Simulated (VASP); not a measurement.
# Ga (P6_3/mmc) in VASP: a series of runs

The runs below take Ga through single point, with LDA.

Everything below comes from runs of VASP 6.6.1. Logs are shortened: lines on timing, memory, paths and dates and some standing lists are left out, and cuts for length are marked.

**1. The cell of the first run**

Symmetry: P6_3/mmc, No. 194, hexagonal system. Conventional cell: a = 2.178 Å, b = 2.178 Å, c = 3.601 Å, α = 90.00°, β = 90.00°, γ = 120.00°. Within 2.9 Å of Ga (site symmetry -6m2) lie 12 Ga at 2.18 to 2.20 Å.

This isn't the form of Ga at room conditions, which is orthorhombic.

**2. Single point, LDA (7.39 Å³/atom)**

File INCAR:

```
PREC     = Accurate       # precision mode
ENCUT    = 500            # plane-wave cutoff, eV
EDIFF    = 1E-6           # SCF threshold, eV
ISMEAR   = -1             # smearing method
SIGMA    = 0.05           # smearing width, eV
LREAL    = F              # projectors in reciprocal space
LASPH    = T              # aspherical terms in the spheres
NELM     = 120            # most SCF steps
ALGO     = Normal         # electronic algorithm
ISIF     = 2              # what is computed and relaxed
LWAVE    = F              # write WAVECAR
LCHARG   = F              # write CHGCAR
NBANDS   = 20             # bands
GGA_COMPAT= F
```

File KPOINTS:

```
regular mesh
0
Gamma
  16 16 9
```

File POSCAR:

```
Ga
1.0
    2.1775026618      0.0000000000      0.0000000000
   -1.0887513309      1.8857726219      0.0000000000
    0.0000000000      0.0000000000      3.6009052212
Ga
2
Direct
    0.3333333333      0.6666666667      0.2500000000
    0.6666666667      0.3333333333      0.7500000000
```

Potentials or basis: VASP PAW LDA potentials, release 64 (Ga_d).

Started as:

```bash
$ cat potpaw_LDA.64/Ga_d/POTCAR > POTCAR
$ mpirun -np 1 vasp_std > vasp.out
```

OUTCAR:

```text
PREC = Accurate
   ENCUT = 500
   EDIFF = 1E-6
   ISMEAR = -1
   LREAL = F
   LASPH = T
   NELM = 120
   ISIF = 2

 ion  position               nearest neighbor table
   1  0.333  0.667  0.250-   2 2.20   2 2.20   2 2.20   2 2.20   2 2.20   2 2.20
   2  0.667  0.333  0.750-   1 2.20   1 2.20   1 2.20   1 2.20   1 2.20   1 2.20

  LATTYP: Found a hexagonal cell.
 ALAT       =     2.1775026618
 C/A-ratio  =     1.6536857954

  Lattice vectors:

 A1 = (   2.1775026618,   0.0000000000,   0.0000000000)
 A2 = (  -1.0887513309,   1.8857726219,   0.0000000000)
 A3 = (   0.0000000000,   0.0000000000,   3.6009052212)

Analysis of symmetry for initial positions (statically):
=====================================================================
 Subroutine PRICEL returns:
 Original cell was already a primitive cell.

 Routine SETGRP: Setting up the symmetry group for a
 hexagonal supercell.

 Subroutine GETGRP returns: Found 24 space group operations
 (whereof 12 operations were pure point group operations)
 out of a pool of 24 trial point group operations.

The static configuration has the point symmetry D_3d.
 The point group associated with its full space group is D_6h.

Analysis of symmetry for dynamics (positions and initial velocities):
=====================================================================
 Subroutine PRICEL returns:
 Original cell was already a primitive cell.

 Routine SETGRP: Setting up the symmetry group for a
 hexagonal supercell.

 Subroutine GETGRP returns: Found 24 space group operations
 (whereof 12 operations were pure point group operations)
 out of a pool of 24 trial point group operations.

The dynamic configuration has the point symmetry D_3d.
 The point group associated with its full space group is D_6h.

 Subroutine INISYM returns: Found 24 space group operations
 (whereof 12 operations are pure point group operations),
 and found     1 'primitive' translations

----------------------------------------------------------------------------------------

                                     Primitive cell

  volume of cell :      14.7863

  direct lattice vectors                    reciprocal lattice vectors
     2.177502662  0.000000000  0.000000000     0.459241689  0.265143313  0.000000000
    -1.088751331  1.885772622  0.000000000     0.000000000  0.530286625  0.000000000
     0.000000000  0.000000000  3.600905221     0.000000000  0.000000000  0.277707948

  length of vectors
     2.177502662  2.177502662  3.600905221     0.530286625  0.530286625  0.277707948

  position of ions in fractional coordinates (direct lattice)
     0.333333333  0.666666667  0.250000000
     0.666666667  0.333333333  0.750000000

  ion indices of the primitive-cell ions
   primitive index   ion index
                 1           1
                 2           2

----------------------------------------------------------------------------------------

 KPOINTS: regular mesh

Automatic generation of k-mesh.
 Grid dimensions read from file:
 generate k-points for:   16   16    9

 Generating k-lattice:

  Cartesian coordinates                     Fractional coordinates (reciprocal lattice)
     0.028702606  0.016571457  0.000000000     0.062500000 -0.000000000  0.000000000
     0.000000000  0.033142914  0.000000000     0.000000000  0.062500000  0.000000000
     0.000000000  0.000000000  0.030856439     0.000000000  0.000000000  0.111111111

  Length of vectors
     0.033142914  0.033142914  0.030856439

  Shift w.r.t. Gamma in fractional coordinates (k-lattice)
     0.000000000  0.000000000  0.000000000

 Subroutine IBZKPT returns following result:
 ===========================================

 Found    150 irreducible k-points:

 Following reciprocal coordinates:
            Coordinates               Weight
  0.000000  0.000000  0.000000      1.000000
  0.062500 -0.000000  0.000000      6.000000
  0.125000 -0.000000  0.000000      6.000000
  0.187500 -0.000000  0.000000      6.000000
  0.250000 -0.000000  0.000000      6.000000
  0.312500 -0.000000  0.000000      6.000000
[... 16 lines left out ...]
  0.187500  0.187500  0.000000      6.000000
  0.250000  0.187500  0.000000     12.000000
 [... further k-points ...]
   k-points           NKPTS =    150   k-points in BZ     NKDIM =    150   number of bands    NBANDS=     20
   number of dos      NEDOS =    301   number of ions     NIONS =      2
   total plane-waves  NPLWV =   7168
   dimension x,y,z NGX =    16 NGY =   16 NGZ =   28
   dimension x,y,z NGXF=    32 NGYF=   32 NGZF=   56
   ions per type =               2
   NGX,Y,Z   is equivalent  to a cutoff of  12.22, 12.22, 12.93 a.u.
   NGXF,Y,Z  is equivalent  to a cutoff of  24.43, 24.43, 25.85 a.u.
 SYSTEM =  unknown system
   PREC   = accura    normal or accurate (medium, high low for compatibility)
   ISTART =      0    job   : 0-new  1-cont  2-samecut
   ICHARG =      2    charge: 1-file 2-atom 10-const
   ISPIN  =      1    spin polarized calculation?
   LNONCOLLINEAR =      F non collinear calculations
   LSORBIT =      F    spin-orbit coupling
   LASPH  =      T    aspherical Exc in radial PAW
   ENCUT  =  500.0 eV  36.75 Ry    6.06 a.u.   3.97  3.97  6.57*2*pi/ulx,y,z
   NELM   =    120;   NELMIN=  2; NELMDL= -5     # of ELM steps
   EDIFF  = 0.1E-05   stopping-criterion for ELM
   LREAL  =      F    real-space projection
   EDIFFG = 0.1E-04   stopping-criterion for IOM
   NSW    =      0    number of steps for IOM
   IBRION =     -1    ionic relax: 0-MD 1-quasi-New 2-CG
   NFREE  =      0    steps in history (QN), initial steepest desc. (CG)
   ISIF   =      2    stress and relaxation
   ISYM   =      2    0-nonsym 1-usesym 2-fastsym
   POTIM  = 0.5000    time-step for ionic-motion
   TEBEG  =    0.0;   TEEND  =   0.0 temperature during run
   PSTRESS=    0.0 pullay stress
   NELECT =      26.0000    total number of electrons
   NUPDOWN=      -1.0000    fix difference up-down
   EMIN   =  10.00;   EMAX   =-10.00  energy-range for DOS
   EFERMI =   0.00;   METHOD = LEGACY
   ISMEAR =    -1;   SIGMA  =   0.05  broadening in eV -4-tet -1-fermi 0-gaus
   EFERMI_NEDOS =   21; number of points for ismear=-14 and -15
   IALGO  =     38    algorithm
   IMIX   =      4    mixing-type and parameters
     AMIX     =   0.40;   BMIX     =  1.00
     AMIX_MAG =   1.60;   BMIX_MAG =  1.00
  volume/ion in A,a.u.               =       7.39        49.89
  Fermi-wavevector in a.u.,A,eV,Ry     =   1.975966  3.734034 53.123131  3.904440
  Thomas-Fermi vector in A             =   2.997392
   LORBIT       =      0    0 simple, 1 ext, 2 COOP (PROOUT), +10 PAW based schemes
   GGA     = CA    functional components
   LHFCALC =     F    Hartree Fock is set to
   AEXX    =    0.0000 exact exchange contribution
   IVDW    =     0    specifies the selected vdW correction
   LEPSILON=     F    determine dielectric tensor
   LRPA    =     F    only Hartree local field effects (RPA)
 non-spin polarized calculation
  energy-cutoff  :      500.00
  volume of cell :       14.79
 maximum number of plane-waves:       388
 NGX is ok and might be reduce to    16

 number of electron      26.0000012 magnetization

 Free energy of the ion-electron system (eV)
  ---------------------------------------------------
  ext. energy  EPLUGINS =         0.00000000
  ---------------------------------------------------
  free energy    TOTEN  =         4.37100201 eV

  energy without entropy =        4.37454743  energy(sigma->0) =        4.37277472

 E-fermi :  20.3271     XC(G=0): -17.1239

 val. band max:       20.3252727431   @ k =   0.3125  -0.0000   0.2222
 cond. band min:      20.3395668622   @ k =   0.4375   0.1250   0.1111
 fundamental gap:      0.0142941191
 Fermi energy:        20.3270901742

 k-point     1 :       0.0000    0.0000    0.0000
  band No.  band energies     occupation
      1      -2.4213      2.00000
      2      -0.3987      2.00000
      3       1.2214      2.00000
      4       1.3628      2.00000
      5       1.3628      2.00000
      6       1.5874      2.00000
[... 12 lines left out ...]
     19      42.5175      0.00000
     20      42.5175      0.00000

 k-point     2 :       0.0625   -0.0000    0.0000
  band No.  band energies     occupation
      1      -2.2472      2.00000
      2      -0.3273      2.00000
      3       1.1686      2.00000
      4       1.4115      2.00000
      5       1.4226      2.00000
      6       1.5668      2.00000
[... 12 lines left out ...]
     19      44.6428      0.00000
     20      45.5576      0.00000

 k-point     3 :       0.1250   -0.0000    0.0000
  band No.  band energies     occupation
      1      -1.7425      2.00000
      2      -0.1417      2.00000
      3       1.0586      2.00000
      4       1.4625      2.00000
      5       1.5941      2.00000
      6       1.5949      2.00000
[... 12 lines left out ...]
     19      43.6046      0.00000
     20      45.8304      0.00000

 k-point     4 :       0.1875   -0.0000    0.0000
  band No.  band energies     occupation
      1      -0.9882      2.00000
      2       0.0569      2.00000
      3       0.9848      2.00000
      4       1.3915      2.00000
      5       1.4200      2.00000
      6       1.7549      2.00000
[... 12 lines left out ...]
     19      42.3936      0.00000
     20      45.9126      0.00000

 k-point     5 :       0.2500   -0.0000    0.0000
  band No.  band energies     occupation
      1      -0.2668      2.00000
      2       0.1148      2.00000
      3       0.9497      2.00000
      4       1.1370      2.00000
      5       1.4569      2.00000
      6       1.6251      2.00000
[... 12 lines left out ...]
     19      41.4597      0.00000
     20      44.6135      0.00000

 k-point     6 :       0.3125   -0.0000    0.0000
  band No.  band energies     occupation
      1      -0.1013      2.00000
      2       0.1382      2.00000
      3       0.5533      2.00000
      4       1.4770      2.00000
      5       1.5038      2.00000
      6       1.6866      2.00000
[... 12 lines left out ...]
     19      40.3336      0.00000
     20      42.7875      0.00000

 k-point     7 :       0.3750   -0.0000    0.0000
  band No.  band energies     occupation
      1      -0.2318      2.00000
      2       0.1282      2.00000
      3       0.2536      2.00000
      4       1.4060      2.00000
      5       1.6609      2.00000
      6       1.6788      2.00000
[... 12 lines left out ...]
     19      39.4393      0.00000
     20      41.4426      0.00000
[... 277 lines left out ...]
 k-point    20 :       0.3125    0.1250    0.0000
  band No.  band energies     occupation
      1       0.0076      2.00000
      2       0.2625      2.00000
      3       0.3429      2.00000
      4       1.2843      2.00000
      5       1.5905      2.00000
      6       1.7028      2.00000
[... 12 lines left out ...]
     19      37.0895      0.00000
     20      41.9542      0.00000

 k-point    21 :       0.3750    0.1250    0.0000
  band No.  band energies     occupation
      1      -0.1090      2.00000
      2       0.1015      2.00000
      3       0.2956      2.00000
      4       1.2695      2.00000
      5       1.5912      2.00000
      6       1.7756      2.00000
[... 12 lines left out ...]
     19      36.5043      0.00000
     20      41.6293      0.00000

 k-point    22 :       0.4375    0.1250    0.0000
  band No.  band energies     occupation
      1      -0.1506      2.00000
      2       0.0472      2.00000
      3       0.2748      2.00000
      4       1.2713      2.00000
      5       1.5454      2.00000
      6       1.8275      2.00000
[... 12 lines left out ...]
     19      36.3036      0.00000
     20      41.5196      0.00000

 k-point    23 :       0.1875    0.1875    0.0000
  band No.  band energies     occupation
      1       0.4156      2.00000
      2       0.4374      2.00000
      3       0.5854      2.00000
      4       0.9226      2.00000
      5       1.2966      2.00000
      6       1.5394      2.00000
[... 12 lines left out ...]
     19      35.9751      0.00000
     20      45.5092      0.00000

 k-point    24 :       0.2500    0.1875    0.0000
  band No.  band energies     occupation
      1       0.3179      2.00000
      2       0.3470      2.00000
      3       0.4917      2.00000
      4       1.2238      2.00000
      5       1.2528      2.00000
      6       1.6773      2.00000
[... 12 lines left out ...]
     19      34.5994      0.00000
     20      45.9751      0.00000

 [... further k-points ...]

------------------------ aborting loop because EDIFF is reached ----------------------------------------

  FORCE on cell =-STRESS in cart. coord.  units (eV):
  Direction    XX          YY          ZZ          XY          YZ          ZX
  --------------------------------------------------------------------------------------
  -------------------------------------------------------------------------------------
  Total       38.8099189     38.8099189     38.8629868     -0.0000000      0.0000000      0.0000000
  in kB     4205.2672984   4205.2672983   4211.0174934     -0.0000000      0.0000000      0.0000000
  external PRESSURE =    4207.1840300 kB  Pullay stress =       0.0000000 kB

 VOLUME and BASIS-vectors are now :
 -----------------------------------------------------------------------------
  energy-cutoff  :      500.00
  volume of cell :       14.79
      direct lattice vectors                 reciprocal lattice vectors
     2.177502662  0.000000000  0.000000000     0.459241689  0.265143313  0.000000000
    -1.088751331  1.885772622  0.000000000     0.000000000  0.530286625  0.000000000
     0.000000000  0.000000000  3.600905221     0.000000000  0.000000000  0.277707948

 POSITION                                       TOTAL-FORCE (eV/Angst)
 -----------------------------------------------------------------------------------
     -0.00000      1.25718      0.90023        -0.000000      0.000000      0.000000
      1.08875      0.62859      2.70068         0.000000     -0.000000      0.000000
 -----------------------------------------------------------------------------------
    total drift:                               -0.000000      0.000000     -0.000000

  FREE ENERGIE OF THE ION-ELECTRON SYSTEM (eV)
  ---------------------------------------------------
  free  energy   TOTEN  =         4.3710020111 eV

  energy  without entropy=        4.3745474325  energy(sigma->0) =        4.37277472
```

Run time: 28 s. Hardware: 1 thread of Intel Xeon 8481C, shared host; peak memory 0.14 GiB.

What came out:

```
Free energy            : 4.3710 eV
Pressure               : 420.7 GPa
Band gap on the k mesh : zero (bands 13 and 14 overlap by 10.01 eV)
```

Caveat: the cell stands under pressure.

**3. Single point, LDA (7.39 Å³/atom)**

File INCAR:

```
SYSTEM = Ga
  PREC = Accurate
  ENCUT = 500
  EDIFF = 1E-6
  ISMEAR = -1
  SIGMA = 0.05
  LREAL = .FALSE.
  LASPH = .TRUE.
  NELM = 120
  ALGO = Normal
  ISIF = 2
  LWAVE = .FALSE.
  LCHARG = .FALSE.
  NBANDS = 20
  GGA_COMPAT = .FALSE.
```

File KPOINTS:

```
Automatic mesh
0
G
  16 16 9
  0 0 0
```

POSCAR is that of step 2.

Potentials or basis: VASP PAW LDA potentials, release 64 (Ga_d).

Started as:

```bash
$ cat potpaw_LDA.64/Ga_d/POTCAR > POTCAR
$ mpirun -np 1 vasp_std > vasp.out
```

OUTCAR:

```text
SYSTEM = Ga
   PREC = Accurate
   ENCUT = 500
   EDIFF = 1E-6
   ISMEAR = -1
   LREAL = .FALSE.
   LASPH = .TRUE.
   NELM = 120
   ISIF = 2

 ion  position               nearest neighbor table
   1  0.333  0.667  0.250-   2 2.20   2 2.20   2 2.20   2 2.20   2 2.20   2 2.20
   2  0.667  0.333  0.750-   1 2.20   1 2.20   1 2.20   1 2.20   1 2.20   1 2.20

  LATTYP: Found a hexagonal cell.
 ALAT       =     2.1775026618
 C/A-ratio  =     1.6536857954

  Lattice vectors:

[... 742 lines left out ...]

  FORCE on cell =-STRESS in cart. coord.  units (eV):
  Direction    XX          YY          ZZ          XY          YZ          ZX
  --------------------------------------------------------------------------------------
  -------------------------------------------------------------------------------------
  Total       38.8099189     38.8099189     38.8629868     -0.0000000      0.0000000      0.0000000
  in kB     4205.2672984   4205.2672983   4211.0174934     -0.0000000      0.0000000      0.0000000
  external PRESSURE =    4207.1840300 kB  Pullay stress =       0.0000000 kB

 VOLUME and BASIS-vectors are now :
 -----------------------------------------------------------------------------
  energy-cutoff  :      500.00
  volume of cell :       14.79
      direct lattice vectors                 reciprocal lattice vectors
     2.177502662  0.000000000  0.000000000     0.459241689  0.265143313  0.000000000
    -1.088751331  1.885772622  0.000000000     0.000000000  0.530286625  0.000000000
     0.000000000  0.000000000  3.600905221     0.000000000  0.000000000  0.277707948

 POSITION                                       TOTAL-FORCE (eV/Angst)
 -----------------------------------------------------------------------------------
     -0.00000      1.25718      0.90023        -0.000000      0.000000      0.000000
      1.08875      0.62859      2.70068         0.000000     -0.000000      0.000000
 -----------------------------------------------------------------------------------
    total drift:                               -0.000000      0.000000     -0.000000

  FREE ENERGIE OF THE ION-ELECTRON SYSTEM (eV)
  ---------------------------------------------------
  free  energy   TOTEN  =         4.3710020111 eV

  energy  without entropy=        4.3745474325  energy(sigma->0) =        4.37277472
```

OSZICAR:

```text
N       E                     dE             d eps       ncg     rms          rms(c)
DAV:   1     0.121275353918E+03    0.12128E+03   -0.11614E+04  7236   0.290E+03
DAV:   2     0.110235689351E+02   -0.11025E+03   -0.10593E+03  6056   0.379E+02
DAV:   3     0.379259875876E+01   -0.72310E+01   -0.71870E+01  6760   0.853E+01
DAV:   4     0.372115875927E+01   -0.71440E-01   -0.71407E-01  6496   0.888E+00
DAV:   5     0.372008602333E+01   -0.10727E-02   -0.10727E-02  7352   0.105E+00    0.445E+00
DAV:   6     0.414684543186E+01    0.42676E+00   -0.95038E-02  7544   0.107E+01    0.240E+00
DAV:   7     0.436468757859E+01    0.21784E+00   -0.67426E-02  8044   0.599E+00    0.272E-01
DAV:   8     0.437107319271E+01    0.63856E-02   -0.12151E-02  6856   0.175E+00    0.355E-02
DAV:   9     0.437100679484E+01   -0.66398E-04   -0.69039E-04  8000   0.246E-01    0.148E-02
DAV:  10     0.437099997694E+01   -0.68179E-05   -0.75181E-05  6708   0.199E-01    0.447E-03
DAV:  11     0.437100206022E+01    0.20833E-05   -0.11301E-05  7580   0.855E-02    0.105E-03
DAV:  12     0.437100201113E+01   -0.49093E-07   -0.38975E-07  4708   0.521E-03
   1 F= 0.43710020E+01 E0= 0.43727747E+01  d E =-.354542E-02
```

It took 24 s on 1 thread of Intel Xeon 8481C, shared host; peak memory 0.15 GiB.

What came out:

| Quantity | Value |
| --- | --- |
| Free energy | 4.3710 eV |
| Pressure | 420.7 GPa |
| Band gap on the k mesh | zero (bands 13 and 14 overlap by 10.01 eV) |

Caveat: the cell stands under pressure.
